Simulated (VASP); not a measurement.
# WC in VASP: notebook, part 2 of 3

VASP 6.6.1. The steps go on from the part before.

**3. Electric field gradients, PBE (atom 2 (C) moved by [0.035355, 0.035355, 0.0] A)**

The input, INCAR:

```
SYSTEM = WC
ALGO = Normal ; EDIFF = 1E-8
ENCUT = 1000 ; GGA = PE
GGA_COMPAT = .FALSE. ; ISIF = 2
ISMEAR = -1 ; LASPH = .TRUE.
LCHARG = .FALSE. ; LEFG = .TRUE.
LREAL = .FALSE. ; LWAVE = .FALSE.
NBANDS = 16 ; NELM = 120
PREC = Accurate ; SIGMA = 0.05
```

The input, KPOINTS:

```
k-points
0
G
  13 13 12
  0 0 0
```

The input, POSCAR:

```
WC
1.0
    2.9005014360      0.0000000000      0.0000000000
   -1.4502507180      2.5119079273      0.0000000000
    0.0000000000      0.0000000000      2.8290000000
W C
1 1
Direct
    0.0000000000      0.0000000000      0.0000000000
    0.6858934177      0.3474082919      0.5000000000
```

Potentials or basis: VASP PAW PBE potentials, release 64 (W_sv, C_h).

Started as:

```console
cat potpaw_PBE.64/W_sv/POTCAR potpaw_PBE.64/C_h/POTCAR > POTCAR
mpirun -np 1 vasp_std > vasp.out
```

OUTCAR:

```text
SYSTEM = WC
   EDIFF = 1E-8
   ENCUT = 1000
   GGA = PE
   ISIF = 2
   ISMEAR = -1
   LASPH = .TRUE.
   LREAL = .FALSE.
   NELM = 120
   PREC = Accurate

 ion  position               nearest neighbor table
   1  0.000  0.000  0.000-   2 2.17   2 2.17   2 2.18   2 2.18   2 2.23   2 2.23
   2  0.686  0.347  0.500-   1 2.17   1 2.17   1 2.18   1 2.18   1 2.23   1 2.23

  LATTYP: Found a hexagonal cell.
 ALAT       =     2.9005014360
 C/A-ratio  =     0.9753485949

  Lattice vectors:

 A1 = (   2.9005014360,   0.0000000000,   0.0000000000)
 A2 = (  -1.4502507180,   2.5119079273,   0.0000000000)
 A3 = (   0.0000000000,   0.0000000000,   2.8290000000)

Analysis of symmetry for initial positions (statically):
=====================================================================
 Subroutine PRICEL returns:
 Original cell was already a primitive cell.

 Routine SETGRP: Setting up the symmetry group for a
 hexagonal supercell.

 Subroutine GETGRP returns: Found  2 space group operations
 (whereof  2 operations were pure point group operations)
 out of a pool of 24 trial point group operations.

The static configuration has the point symmetry C_1h.

Analysis of symmetry for dynamics (positions and initial velocities):
=====================================================================
 Subroutine PRICEL returns:
 Original cell was already a primitive cell.

 Routine SETGRP: Setting up the symmetry group for a
 hexagonal supercell.

 Subroutine GETGRP returns: Found  2 space group operations
 (whereof  2 operations were pure point group operations)
 out of a pool of 24 trial point group operations.

The dynamic configuration has the point symmetry C_1h.

 Subroutine INISYM returns: Found  2 space group operations
 (whereof  2 operations are pure point group operations),
 and found     1 'primitive' translations

----------------------------------------------------------------------------------------

                                     Primitive cell

  volume of cell :      20.6115

  direct lattice vectors                    reciprocal lattice vectors
     2.900501436  0.000000000  0.000000000     0.344767973  0.199051882  0.000000000
    -1.450250718  2.511907927  0.000000000     0.000000000  0.398103764  0.000000000
     0.000000000  0.000000000  2.829000000     0.000000000  0.000000000  0.353481796

  length of vectors
     2.900501436  2.900501436  2.829000000     0.398103764  0.398103764  0.353481796

  position of ions in fractional coordinates (direct lattice)
     0.000000000  0.000000000  0.000000000
     0.685893418  0.347408292  0.500000000

  ion indices of the primitive-cell ions
   primitive index   ion index
                 1           1
                 2           2

----------------------------------------------------------------------------------------

 KPOINTS: k-points

Automatic generation of k-mesh.
 Grid dimensions read from file:
 generate k-points for:   13   13   12

 Generating k-lattice:

[... 63 lines left out ...]
   EDIFFG = 0.1E-06   stopping-criterion for IOM
   NSW    =      0    number of steps for IOM
   IBRION =     -1    ionic relax: 0-MD 1-quasi-New 2-CG
   NFREE  =      0    steps in history (QN), initial steepest desc. (CG)
   ISIF   =      2    stress and relaxation
   ISYM   =      2    0-nonsym 1-usesym 2-fastsym
   POTIM  = 0.5000    time-step for ionic-motion
   TEBEG  =    0.0;   TEEND  =   0.0 temperature during run
   PSTRESS=    0.0 pullay stress
   NELECT =      18.0000    total number of electrons
   NUPDOWN=      -1.0000    fix difference up-down
   EMIN   =  10.00;   EMAX   =-10.00  energy-range for DOS
   EFERMI =   0.00;   METHOD = LEGACY
   ISMEAR =    -1;   SIGMA  =   0.05  broadening in eV -4-tet -1-fermi 0-gaus
   EFERMI_NEDOS =   21; number of points for ismear=-14 and -15
   IALGO  =     38    algorithm
   IMIX   =      4    mixing-type and parameters
     AMIX     =   0.40;   BMIX     =  1.00
     AMIX_MAG =   1.60;   BMIX_MAG =  1.00
  volume/ion in A,a.u.               =      10.31        69.55
  Fermi-wavevector in a.u.,A,eV,Ry     =   1.564813  2.957068 33.315762  2.448639
  Thomas-Fermi vector in A             =   2.667381
   LORBIT       =      0    0 simple, 1 ext, 2 COOP (PROOUT), +10 PAW based schemes
   GGA     = PE    functional components
   LHFCALC =     F    Hartree Fock is set to
   AEXX    =    0.0000 exact exchange contribution
   IVDW    =     0    specifies the selected vdW correction
   LEPSILON=     F    determine dielectric tensor
   LRPA    =     F    only Hartree local field effects (RPA)
 non-spin polarized calculation
  energy-cutoff  :     1000.00
  volume of cell :       20.61
 maximum number of plane-waves:      1509
 NGX is ok and might be reduce to    30

 number of electron      18.0000001 magnetization

 Free energy of the ion-electron system (eV)
  ---------------------------------------------------
  ext. energy  EPLUGINS =         0.00000000
  ---------------------------------------------------
  free energy    TOTEN  =       -22.42308370 eV

  energy without entropy =      -22.42062130  energy(sigma->0) =      -22.42185250

 E-fermi :  11.5234     XC(G=0): -13.8719

 val. band max:       11.5003849197   @ k =  -0.4615   0.4615   0.4167
 cond. band min:      11.5233872990   @ k =  -0.0769   0.0769   0.3333
 fundamental gap:      0.0230023793
 Fermi energy:        11.5233804101

 k-point     1 :       0.0000    0.0000    0.0000
  band No.  band energies     occupation
      1     -62.4763      2.00000
      2     -26.4560      2.00000
      3     -26.3565      2.00000
      4     -26.3529      2.00000
      5      -2.9934      2.00000
      6       7.1446      2.00000
[... 433 lines left out ...]
      3     -26.4345      2.00000
      4     -26.4151      2.00000
      5      -1.9544      2.00000
      6       6.4459      2.00000
[... 8 lines left out ...]
     15      25.5394      0.00000
     16      29.9313      0.00000

 [... further k-points ...]
[... 5 lines left out ...]
  --------------------------------------------------------------------------------------
  -------------------------------------------------------------------------------------
  Total        1.0296517      1.4507755      1.3661336     -0.2021090      0.0000000      0.0000000
  in kB       80.0370717    112.7719379    106.1925362    -15.7103691      0.0000000      0.0000000
  external PRESSURE =      99.6671819 kB  Pullay stress =       0.0000000 kB

 VOLUME and BASIS-vectors are now :
 -----------------------------------------------------------------------------
  energy-cutoff  :     1000.00
  volume of cell :       20.61
      direct lattice vectors                 reciprocal lattice vectors
     2.900501436  0.000000000  0.000000000     0.344767973  0.199051882  0.000000000
    -1.450250718  2.511907927  0.000000000     0.000000000  0.398103764  0.000000000
     0.000000000  0.000000000  2.829000000     0.000000000  0.000000000  0.353481796

 POSITION                                       TOTAL-FORCE (eV/Angst)
 -----------------------------------------------------------------------------------
      0.00000      0.00000      0.00000         0.543312      0.568496      0.000000
      1.48561      0.87266      1.41450        -0.543312     -0.568496      0.000000
 -----------------------------------------------------------------------------------
    total drift:                                0.000003     -0.000001     -0.000000

  FREE ENERGIE OF THE ION-ELECTRON SYSTEM (eV)
  ---------------------------------------------------
  free  energy   TOTEN  =       -22.4230837042 eV

  energy  without entropy=      -22.4206212984  energy(sigma->0) =      -22.42185250

 Electric field gradients (V/A^2)
---------------------------------------------------------------------
 ion       V_xx      V_yy      V_zz      V_xy      V_xz      V_yz
---------------------------------------------------------------------
   1     108.628    34.314  -142.942    36.926     0.000    -0.000
   2       1.124    -1.104    -0.020     1.243    -0.000    -0.000
---------------------------------------------------------------------

 Electric field gradients after diagonalization (V/A^2)
 (convention: |V_zz| > |V_xx| > |V_yy|)
----------------------------------------------------------------------
 ion       V_xx      V_yy      V_zz     asymmetry (V_yy - V_xx)/ V_zz
----------------------------------------------------------------------
   1     123.856    19.086  -142.942       0.733
   2      -1.659    -0.020     1.679       0.976
----------------------------------------------------------------------

           NMR quadrupolar parameters

 Cq : quadrupolar parameter    Cq=e*Q*V_zz/h
 eta: asymmetry parameters     (V_yy - V_xx)/ V_zz
 Q  : nuclear electric quadrupole moment in mb (millibarn)
----------------------------------------------------------------------
 ion       Cq(MHz)       eta       Q (mb)
----------------------------------------------------------------------
   1      -0.346       0.733       1.000
   2       0.004       0.976       1.000
----------------------------------------------------------------------
```

OSZICAR:

```text
N       E                     dE             d eps       ncg     rms          rms(c)
DAV:   1     0.154881637766E+03    0.15488E+03   -0.13853E+04 19040   0.200E+03
DAV:   2    -0.197226654234E+02   -0.17460E+03   -0.16835E+03 22848   0.453E+02
DAV:   3    -0.254401033965E+02   -0.57174E+01   -0.56673E+01 21216   0.704E+01
DAV:   4    -0.254832608792E+02   -0.43157E-01   -0.43151E-01 24888   0.672E+00
DAV:   5    -0.254835277300E+02   -0.26685E-03   -0.26685E-03 21216   0.539E-01    0.329E+01
DAV:   6    -0.224985585183E+02    0.29850E+01   -0.56712E+00 27544   0.258E+01    0.876E+00
DAV:   7    -0.224497785658E+02    0.48780E-01   -0.44133E-01 19664   0.534E+00    0.625E+00
DAV:   8    -0.224244262582E+02    0.25352E-01   -0.67550E-02 22232   0.240E+00    0.108E+00
DAV:   9    -0.224231148838E+02    0.13114E-02   -0.31800E-03 20920   0.483E-01    0.110E-01
DAV:  10    -0.224230849304E+02    0.29953E-04   -0.36863E-04 23392   0.221E-01    0.411E-02
DAV:  11    -0.224230851256E+02   -0.19514E-06   -0.14851E-05 22736   0.384E-02    0.954E-03
DAV:  12    -0.224230838146E+02    0.13110E-05   -0.33918E-06 21960   0.176E-02    0.995E-04
DAV:  13    -0.224230837493E+02    0.65334E-07   -0.19317E-07 22416   0.414E-03    0.680E-04
DAV:  14    -0.224230837036E+02    0.45699E-07   -0.41598E-09 16216   0.601E-04    0.122E-04
DAV:  15    -0.224230837042E+02   -0.66211E-09   -0.19615E-10 10200   0.169E-04
   1 F= -.22423084E+02 E0= -.22421853E+02  d E =-.246241E-02
```

Wall time 6.6 min (1 thread of Intel Xeon Platinum 8259CL at 2.50GHz (Skylake/Cascade Lake), shared host); peak memory 0.6 GiB.

What came out:

| Quantity | Value |
| --- | --- |
| Free energy | -22.4231 eV |
| Pressure | 10.0 GPa |
| Largest force | 0.786 eV/Å |
| Band gap on the k mesh | zero (bands 9 and 10 overlap by 1.30 eV) |
| Largest electric field gradient by atom | W -142.9; C +1.7 V/Å² |

Forces in eV/Å, atoms in the order of the input:
```
W    0.543  0.568  0.000
C   -0.543 -0.568  0.000
```

Electric field gradients, principal values (V/Å²):
```
atom   least   middle  greatest (by size)
 1 W  19.086  123.856            -142.942
 2 C  -0.020   -1.659               1.679
```

Caveat: the cell differs from its parent crystal (atom 2 (C) moved by [0.035355, 0.035355, 0.0] A); the cell stands under pressure; without QUAD_EFG the Cq values of the log hold for a quadrupole moment of 1 mb, not for the nuclei; spin-orbit coupling is left out, which moves the levels of the heavy elements.

**4. Electric field gradients, PBE (equal xy, yz and zx shear strains of -2 %)**

The input, INCAR:

```
PREC = Accurate
ENCUT = 520
EDIFF = 1E-8
ISMEAR = -1
SIGMA = 0.05
LREAL = False
LASPH = True
NELM = 100
ALGO = Normal
ISIF = 2
LWAVE = False
LCHARG = False
GGA = PE
LEFG = True
NBANDS = 16
```

The input, KPOINTS:

```
Automatic mesh
0
Gamma
  13 13 12
```

The input, POSCAR:

```
WC
1.0
    2.9005014360     -0.0290050144     -0.0290050144
   -1.4753697973      2.5264104345     -0.0106165721
   -0.0282900000     -0.0282900000      2.8290000000
W C
1 1
Direct
    0.0000000000      0.0000000000      0.0000000000
    0.6666666667      0.3333333333      0.5000000000
```

Potentials or basis: VASP PAW PBE potentials, release 64 (W_sv, C).

Started as:

```console
cat potpaw_PBE.64/W_sv/POTCAR potpaw_PBE.64/C/POTCAR > POTCAR
mpirun -np 1 vasp_std > vasp.out
```

OUTCAR:

```text
PREC = Accurate
   ENCUT = 520
   EDIFF = 1E-8
   ISMEAR = -1
   LREAL = False
   LASPH = True
   NELM = 100
   ISIF = 2
   GGA = PE

 ion  position               nearest neighbor table
   1  0.000  0.000  0.000-   2 2.15   2 2.17   2 2.20   2 2.21   2 2.21   2 2.21
   2  0.667  0.333  0.500-   1 2.15   1 2.17   1 2.20   1 2.21   1 2.21   1 2.21

  LATTYP: Found a triclinic cell.
 ALAT       =     2.9256757226
 B/A-ratio  =     1.7173188991
 C/A-ratio  =     1.3987159166
 COS(alpha) =     0.0003476712
 COS(beta)  =     0.3585336243
 COS(gamma) =     0.8685228474

  Lattice vectors:

 A1 = (   1.4753697973,  -2.5264104345,   0.0106165721)
 A2 = (   0.0502381586,  -5.0238158546,   0.0502381586)
 A3 = (   2.9287914360,  -0.0007150144,  -2.8580050144)

Analysis of symmetry for initial positions (statically):
=====================================================================
 Subroutine PRICEL returns:
 Original cell was already a primitive cell.
[... 649 lines left out ...]
      direct lattice vectors                 reciprocal lattice vectors
     2.900501436 -0.029005014 -0.029005014     0.346848668  0.202575311  0.005494240
    -1.475369797  2.526410434 -0.010616572     0.004022063  0.398184205  0.004022063
    -0.028290000 -0.028290000  2.829000000     0.003571245  0.003571245  0.353553221

 POSITION                                       TOTAL-FORCE (eV/Angst)
 -----------------------------------------------------------------------------------
      0.00000      0.00000      0.00000        -0.146368      0.000086     -0.025982
      1.42773      0.80866      1.39162         0.146368     -0.000086      0.025982
 -----------------------------------------------------------------------------------
    total drift:                                0.000035     -0.000021      0.000015

  FREE ENERGIE OF THE ION-ELECTRON SYSTEM (eV)
  ---------------------------------------------------
  free  energy   TOTEN  =       -22.4121720017 eV

  energy  without entropy=      -22.4098144190  energy(sigma->0) =      -22.41099321

 Electric field gradients (V/A^2)
---------------------------------------------------------------------
 ion       V_xx      V_yy      V_zz      V_xy      V_xz      V_yz
---------------------------------------------------------------------
   1      71.074    73.222  -144.296   -19.937   -42.689   -42.634
   2      -0.137    -0.171     0.308    -0.805    -1.977    -1.972
---------------------------------------------------------------------

 Electric field gradients after diagonalization (V/A^2)
 (convention: |V_zz| > |V_xx| > |V_yy|)
----------------------------------------------------------------------
 ion       V_xx      V_yy      V_zz     asymmetry (V_yy - V_xx)/ V_zz
----------------------------------------------------------------------
   1      92.131    69.210  -161.341       0.142
   2       2.538     0.651    -3.189       0.592
----------------------------------------------------------------------

           NMR quadrupolar parameters

 Cq : quadrupolar parameter    Cq=e*Q*V_zz/h
 eta: asymmetry parameters     (V_yy - V_xx)/ V_zz
 Q  : nuclear electric quadrupole moment in mb (millibarn)
----------------------------------------------------------------------
 ion       Cq(MHz)       eta       Q (mb)
----------------------------------------------------------------------
   1      -0.390       0.142       1.000
   2      -0.008       0.592       1.000
----------------------------------------------------------------------
```

OSZICAR:

```text
N       E                     dE             d eps       ncg     rms          rms(c)
DAV:   1     0.110156524608E+03    0.11016E+03   -0.93918E+03 32552   0.126E+03
DAV:   2    -0.222554750938E+02   -0.13241E+03   -0.12792E+03 38344   0.337E+02
DAV:   3    -0.254683690158E+02   -0.32129E+01   -0.32019E+01 36448   0.499E+01
DAV:   4    -0.254851430786E+02   -0.16774E-01   -0.16773E-01 42048   0.406E+00
DAV:   5    -0.254852660094E+02   -0.12293E-03   -0.12293E-03 36128   0.330E-01    0.329E+01
DAV:   6    -0.224898606458E+02    0.29954E+01   -0.57349E+00 39992   0.258E+01    0.879E+00
DAV:   7    -0.224397977254E+02    0.50063E-01   -0.42742E-01 34032   0.500E+00    0.634E+00
DAV:   8    -0.224135215415E+02    0.26276E-01   -0.60586E-02 37296   0.209E+00    0.111E+00
DAV:   9    -0.224122245332E+02    0.12970E-02   -0.31923E-03 36256   0.425E-01    0.117E-01
DAV:  10    -0.224121754708E+02    0.49062E-04   -0.30462E-04 39944   0.197E-01    0.660E-02
DAV:  11    -0.224121730725E+02    0.23983E-05   -0.16209E-05 37712   0.358E-02    0.947E-03
DAV:  12    -0.224121720936E+02    0.97887E-06   -0.30900E-06 36280   0.157E-02    0.150E-03
DAV:  13    -0.224121720330E+02    0.60626E-07   -0.11841E-07 39840   0.292E-03    0.464E-04
DAV:  14    -0.224121720031E+02    0.29896E-07   -0.24871E-09 25552   0.470E-04    0.515E-05
DAV:  15    -0.224121720017E+02    0.13929E-08   -0.17618E-10 17304   0.148E-04
   1 F= -.22412172E+02 E0= -.22410993E+02  d E =-.235758E-02
```

Run time: 4.4 min. Hardware: 1 thread of Intel Xeon Platinum 8259CL at 2.50GHz (Skylake/Cascade Lake), shared host; peak memory 0.42 GiB.

Results:

* Free energy: -22.4122 eV
* Pressure: 10.1 GPa
* Largest force: 0.149 eV/Å
* Band gap on the k mesh: zero (bands 9 and 10 overlap by 1.19 eV)
* Largest electric field gradient by atom: W -161.3; C -3.2 V/Å²

Forces in eV/Å, atoms in the order of the input:
```
W   -0.146  0.000 -0.026
C    0.146  0.000  0.026
```

Electric field gradients, principal values (V/Å²):
| atom | least | middle | greatest (by size) |
| --- | --- | --- | --- |
| 1 W | 69.210 | 92.131 | -161.341 |
| 2 C | 0.651 | 2.538 | -3.189 |

Caveat: the cell differs from its parent crystal (equal xy, yz and zx shear strains of -2 %); the cell stands under pressure; without QUAD_EFG the Cq values of the log hold for a quadrupole moment of 1 mb, not for the nuclei; spin-orbit coupling is left out, which moves the levels of the heavy elements.

(Continued in part 3 of 3.)

The gap in the log of VASP goes by the Fermi energy; the results here count the filled bands.